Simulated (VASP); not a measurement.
Crystal: YMg3.

```
Y Mg
1.0
     5.02000    0.00000    0.00000
     0.00000    5.02000    0.00000
     0.00000    0.00000    5.02000
Y Mg
1 3
Direct
  0.00000 0.00000 0.00000
  0.50000 0.00000 0.00000
  0.00000 0.00000 0.50000
  0.00000 0.50000 0.00000
```

* Program: VASP 6.6.1
* Task: relaxation of cell and atoms
* Functional: PBEsol
* Potentials or basis: VASP PAW PBE potentials, release 64 (Y_sv, Mg)
* Cutoff: 600 eV
* k mesh: 5 × 5 × 5
* Occupations: fermi-dirac, width 0.05 eV
* Spin: no spin polarisation

At the start: pressure 14.5 GPa; volume 31.63 Å³/atom.

**Question.** How do energy, volume and symmetry change on relaxing?

**Answer.** Over 5 steps the energy falls by 834.8 meV/atom and the volume is 61.69 Å³/atom (+95.1 %); space group Pm-3m (No. 221, to 0.1 Å) before and after.

Step by step:
```csv
step,energy change (eV),largest force (eV/Å),pressure (GPa),volume (Å³)
1,0.0000,0.0000,14.52,126.51
2,-2.8175,0.0000,3.33,186.55
3,-3.2767,0.0000,0.92,223.44
4,-3.3381,0.0000,0.12,243.35
5,-3.3394,0.0000,0.00,246.77
```

Final structure:
```cif
data_structure
_symmetry_space_group_name_H-M 'P 1'
_symmetry_Int_Tables_number 1
_cell_length_a 6.2724
_cell_length_b 6.2724
_cell_length_c 6.2724
_cell_angle_alpha 90.000
_cell_angle_beta 90.000
_cell_angle_gamma 90.000
_cell_volume 246.77
loop_
_atom_site_label
_atom_site_type_symbol
_atom_site_fract_x
_atom_site_fract_y
_atom_site_fract_z
_atom_site_occupancy
Y1 Y 0.00000 0.00000 0.00000 1
Mg1 Mg 0.50000 0.00000 0.00000 1
Mg2 Mg 0.00000 0.00000 0.50000 1
Mg3 Mg 0.00000 0.50000 0.00000 1
```

Caveat: the volume moved by over 15 % at a fixed basis, so the end points are rough; the PAW data sets were made with another functional, which shifts forces and pressure a little.

The PBEsol cell relaxation behind this (4 atoms in its input) took 72 s of wall time on one MPI rank of Intel Xeon 8481C. The command was `mpirun -np 1 vasp_std > vasp.out`. The host was shared with other jobs.
